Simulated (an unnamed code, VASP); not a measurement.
# AlAg: VASP beside the unnamed code

```xyz
2
Lattice="2.9264 0.0000 0.0000 -1.4632 2.5343 0.0000 0.0000 0.0000 4.4276" Properties=species:S:1:pos:R:3 pbc="T T T"
Al    0.0518   -0.0918    2.2527
Ag    1.5225    0.7416    0.0218
```

Alike in both runs: task single point; functional LDA; k mesh 7 × 7 × 4; occupations fermi-dirac, width 0.1 eV; no spin polarisation.

```csv
,VASP,unnamed code
version,VASP 6.6.1,unnamed code
potentials or method,"VASP PAW LDA potentials, release 64 (Al, Ag)","plane waves, PAW"
plane-wave cutoff (eV),520,420
valence electrons in the cell,14,22
```

The unnamed code gave:

```
rms of the force components (eV/Å) : 0.045
```

Question: Which values does VASP return?

Answer: rms of the force components (eV/Å): 0.046.

LDA's correlation is that of Perdew and Zunger in VASP and of Perdew and Wang (1992) in the unnamed code. Atom by atom the forces differ by 0.001 eV/Å (rms over components). VASP's potentials hold 14 valence electrons a cell and the unnamed code's 22, so a difference there can come from the potentials and not from the codes.
